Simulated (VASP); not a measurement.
# Ti7N6 in VASP: single point with PBE

Aim: the single point of Ti7N6 with PBE.

All numbers are computed with VASP 6.6.1; they aren't measurements. Logs are shortened: lines on timing, memory, paths and dates and some standing lists are left out, and cuts for length are marked.

## Step 1: The cell of the first run

The cell holds a slab with vacuum, 13 atoms: a = 2.998 Å, b = 2.998 Å, c = 28.688 Å, α = 90.00°, β = 90.00°, γ = 120.00°.

## Step 2: Single point, PBE

The input, INCAR:

```
SYSTEM = Ti7N6
PREC = Accurate
ENCUT = 520
EDIFF = 1E-6
ISMEAR = 0
SIGMA = 0.1
LREAL = .FALSE.
LASPH = .TRUE.
NELM = 120
ALGO = Normal
ISIF = 2
LWAVE = .FALSE.
LCHARG = .FALSE.
GGA = PE
NBANDS = 69
GGA_COMPAT = .FALSE.
NELMDL = -8
```

The input, KPOINTS:

```
regular mesh
0
G
  18 18 1
  0 0 0
```

The input, POSCAR:

```
Ti7N6
1.0
    2.9981327522      0.0000000000      0.0000000000
   -1.4990663761      2.5964591274      0.0000000000
    0.0000000000      0.0000000000     28.6877908482
Ti N
7 6
Direct
    0.0000000000      0.0000000000      0.2467776488
    0.3333333333      0.6666666667      0.3280945509
    0.6666666667      0.3333333333      0.4149710531
    0.0000000000      0.0000000000      0.5000000000
    0.3333333333      0.6666666667      0.5850289469
    0.6666666667      0.3333333333      0.6719054491
    0.0000000000      0.0000000000      0.7532223512
    0.6666666667      0.3333333333      0.2848613145
    0.0000000000      0.0000000000      0.3717883364
    0.3333333333      0.6666666667      0.4568326253
    0.6666666667      0.3333333333      0.5431673747
    0.0000000000      0.0000000000      0.6282116636
    0.3333333333      0.6666666667      0.7151386855
```

Potentials or basis: VASP PAW PBE potentials, release 64 (Ti_sv, N).

Command:

```console
$ cat potpaw_PBE.64/Ti_sv/POTCAR potpaw_PBE.64/N/POTCAR > POTCAR
$ mpirun -np 1 vasp_std > vasp.out
```

OUTCAR:

```text
SYSTEM = Ti7N6
   PREC = Accurate
   ENCUT = 520
   EDIFF = 1E-6
   ISMEAR = 0
   LREAL = .FALSE.
   LASPH = .TRUE.
   NELM = 120
   ISIF = 2
   GGA = PE
   NELMDL = -8

 ion  position               nearest neighbor table
   1  0.000  0.000  0.247-   8 2.05   8 2.05   8 2.05   2 2.90   2 2.90   2 2.90
   2  0.333  0.667  0.328-   8 2.13   8 2.13   8 2.13   9 2.14   9 2.14   9 2.14   1 2.90   1 2.90
                             1 2.90
   3  0.667  0.333  0.415-  10 2.11  10 2.11  10 2.11   9 2.13   9 2.13   9 2.13
   4  0.000  0.000  0.500-  10 2.13  11 2.13  11 2.13  10 2.13  11 2.13  10 2.13
   5  0.333  0.667  0.585-  11 2.11  11 2.11  11 2.11  12 2.13  12 2.13  12 2.13
   6  0.667  0.333  0.672-  13 2.13  13 2.13  13 2.13  12 2.14  12 2.14  12 2.14   7 2.90   7 2.90
                             7 2.90
   7  0.000  0.000  0.753-  13 2.05  13 2.05  13 2.05   6 2.90   6 2.90   6 2.90
   8  0.667  0.333  0.285-   1 2.05   1 2.05   1 2.05   2 2.13   2 2.13   2 2.13
   9  0.000  0.000  0.372-   3 2.13   3 2.13   3 2.13   2 2.14   2 2.14   2 2.14
  10  0.333  0.667  0.457-   3 2.11   3 2.11   3 2.11   4 2.13   4 2.13   4 2.13
  11  0.667  0.333  0.543-   5 2.11   5 2.11   5 2.11   4 2.13   4 2.13   4 2.13
  12  0.000  0.000  0.628-   5 2.13   5 2.13   5 2.13   6 2.14   6 2.14   6 2.14
  13  0.333  0.667  0.715-   7 2.05   7 2.05   7 2.05   6 2.13   6 2.13   6 2.13

  LATTYP: Found a hexagonal cell.
 ALAT       =     2.9981327522
 C/A-ratio  =     9.5685525690

  Lattice vectors:

 A1 = (   2.9981327522,   0.0000000000,   0.0000000000)
 A2 = (  -1.4990663761,   2.5964591274,   0.0000000000)
 A3 = (   0.0000000000,   0.0000000000,  28.6877908482)

Analysis of symmetry for initial positions (statically):
=====================================================================
 Subroutine PRICEL returns:
 Original cell was already a primitive cell.

 Routine SETGRP: Setting up the symmetry group for a
 hexagonal supercell.

 Subroutine GETGRP returns: Found 12 space group operations
 (whereof 12 operations were pure point group operations)
 out of a pool of 24 trial point group operations.

The static configuration has the point symmetry D_3d.

Analysis of symmetry for dynamics (positions and initial velocities):
=====================================================================
 Subroutine PRICEL returns:
 Original cell was already a primitive cell.

 Routine SETGRP: Setting up the symmetry group for a
 hexagonal supercell.

 Subroutine GETGRP returns: Found 12 space group operations
 (whereof 12 operations were pure point group operations)
 out of a pool of 24 trial point group operations.

[... 132 lines left out ...]
   PSTRESS=    0.0 pullay stress
   NELECT =     114.0000    total number of electrons
   NUPDOWN=      -1.0000    fix difference up-down
   EMIN   =  10.00;   EMAX   =-10.00  energy-range for DOS
   EFERMI =   0.00;   METHOD = LEGACY
   ISMEAR =     0;   SIGMA  =   0.10  broadening in eV -4-tet -1-fermi 0-gaus
   EFERMI_NEDOS =   21; number of points for ismear=-14 and -15
   IALGO  =     38    algorithm
   IMIX   =      4    mixing-type and parameters
     AMIX     =   0.40;   BMIX     =  1.00
     AMIX_MAG =   1.60;   BMIX_MAG =  1.00
  volume/ion in A,a.u.               =      17.18       115.93
  Fermi-wavevector in a.u.,A,eV,Ry     =   1.308378  2.472476 23.291181  1.711853
  Thomas-Fermi vector in A             =   2.439049
   LORBIT       =      0    0 simple, 1 ext, 2 COOP (PROOUT), +10 PAW based schemes
   GGA     = PE    functional components
   LHFCALC =     F    Hartree Fock is set to
   AEXX    =    0.0000 exact exchange contribution
   IVDW    =     0    specifies the selected vdW correction
   LEPSILON=     F    determine dielectric tensor
   LRPA    =     F    only Hartree local field effects (RPA)
 non-spin polarized calculation
 Gauss-broadening in eV      SIGMA  =   0.10
  energy-cutoff  :      520.00
  volume of cell :      223.32
 maximum number of plane-waves:      6093
 NGX is ok and might be reduce to    24
   NGX = 11   NGY = 11   NGZ =107

 number of electron     114.0000037 magnetization

 Free energy of the ion-electron system (eV)
  ---------------------------------------------------
  ext. energy  EPLUGINS =         0.00000000
  ---------------------------------------------------
  free energy    TOTEN  =      -123.98530845 eV

  energy without entropy =     -123.93524435  energy(sigma->0) =     -123.96027640

 E-fermi :   4.6953     XC(G=0):  -8.2745

 val. band max:        4.6804720101   @ k =   0.3889   0.2222   0.0000
 cond. band min:       4.6978351807   @ k =   0.3889   0.0556   0.0000
 fundamental gap:      0.0173631706
 Fermi energy:         4.6952700207

 k-point     1 :       0.0000    0.0000    0.0000
  band No.  band energies     occupation
      1     -53.2256      2.00000
      2     -53.2173      2.00000
      3     -53.0705      2.00000
      4     -52.9179      2.00000
      5     -52.9178      2.00000
      6     -52.4777      2.00000
[... 1717 lines left out ...]
     68       6.8562      0.00000
     69       6.8831      0.00000

 [... further k-points ...]
[... 5 lines left out ...]
  --------------------------------------------------------------------------------------
  -------------------------------------------------------------------------------------
  Total        0.4360933      0.4360933      0.2257246      0.0000000     -0.0000000      0.0000000
  in kB        3.1286757      3.1286757      1.6194223      0.0000000     -0.0000000      0.0000000
  external PRESSURE =       2.6255912 kB  Pullay stress =       0.0000000 kB

 VOLUME and BASIS-vectors are now :
 -----------------------------------------------------------------------------
  energy-cutoff  :      520.00
  volume of cell :      223.32
      direct lattice vectors                 reciprocal lattice vectors
     2.998132752  0.000000000  0.000000000     0.333540935  0.192569948  0.000000000
    -1.499066376  2.596459127  0.000000000     0.000000000  0.385139897  0.000000000
     0.000000000  0.000000000 28.687790848     0.000000000  0.000000000  0.034858034

 POSITION                                       TOTAL-FORCE (eV/Angst)
 -----------------------------------------------------------------------------------
      0.00000      0.00000      7.07951         0.000000      0.000000     -0.031737
     -0.00000      1.73097      9.41231        -0.000000      0.000000      0.013040
      1.49907      0.86549     11.90460         0.000000     -0.000000     -0.014414
      0.00000      0.00000     14.34390         0.000000      0.000000      0.000000
     -0.00000      1.73097     16.78319         0.000000      0.000000      0.014414
      1.49907      0.86549     19.27548        -0.000000     -0.000000     -0.013040
      0.00000      0.00000     21.60829         0.000000      0.000000      0.031737
      1.49907      0.86549      8.17204         0.000000      0.000000      0.003828
      0.00000      0.00000     10.66579         0.000000     -0.000000      0.002143
     -0.00000      1.73097     13.10552        -0.000000      0.000000      0.000117
      1.49907      0.86549     15.58227         0.000000      0.000000     -0.000117
      0.00000      0.00000     18.02200         0.000000     -0.000000     -0.002143
     -0.00000      1.73097     20.51575         0.000000      0.000000     -0.003828
 -----------------------------------------------------------------------------------
    total drift:                                0.000000      0.000000     -0.000000

  FREE ENERGIE OF THE ION-ELECTRON SYSTEM (eV)
  ---------------------------------------------------
  free  energy   TOTEN  =      -123.9853084534 eV

  energy  without entropy=     -123.9352443528  energy(sigma->0) =     -123.96027640
```

Wall time 42 min (1 thread of Intel Xeon 8259CL, shared host); peak memory 0.61 GiB.

Results:

| Property | Result |
| --- | --- |
| Free energy | -123.9853 eV |
| Largest force | 0.032 eV/Å |
| Band gap on the k mesh | zero (bands 57 and 58 overlap by 0.77 eV) |

Forces on the atoms (eV/Å):
```
Ti   0.000  0.000 -0.032
Ti   0.000  0.000  0.013
Ti   0.000  0.000 -0.014
Ti   0.000  0.000  0.000
Ti   0.000  0.000  0.014
Ti   0.000  0.000 -0.013
Ti   0.000  0.000  0.032
N    0.000  0.000  0.004
N    0.000  0.000  0.002
N    0.000  0.000  0.000
N    0.000  0.000  0.000
N    0.000  0.000 -0.002
N    0.000  0.000 -0.004
```
